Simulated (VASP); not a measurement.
Si16C17 (a cell with a defect), 33 atoms in the cell. The cell holds a defect, 33 atoms: a = 6.184 Å, b = 6.184 Å, c = 10.149 Å, α = 90.00°, β = 90.00°, γ = 120.00°.  This cell differs from its parent crystal: with an interstitial atom, then relaxed in part.

```yaml
Program: VASP 6.6.1
Task: single point
Functional: PBE
Potentials_or_basis: VASP PAW PBE potentials, release 64 (Si, C)
Cutoff: 520 eV
k_mesh: 2 × 2 × 2
Occupations: gaussian, width 0.02 eV
Spin: no spin polarisation
Dipole_correction: no
Further_INCAR_settings: LREAL = Auto; ALGO = Normal; EDIFF = 1e-06; NBANDS = 88
```

Potentials or basis: VASP PAW PBE potentials, release 64 (Si, C).

Run with:

```bash
$ cat potpaw_PBE.64/Si/POTCAR potpaw_PBE.64/C/POTCAR > POTCAR
$ mpirun -np 1 vasp_std > vasp.out
```

Hardware: 1 thread of AMD EPYC 7R43 64-Core Processor (Zen 3), on a shared host.

Q: How long does it take, and how much memory?

A: It took 9.3 min on 1 thread of AMD EPYC 7R43 64-Core Processor (Zen 3), on a shared host, peak memory 0.44 GiB. Counts: scf iterations 15, k points 8.
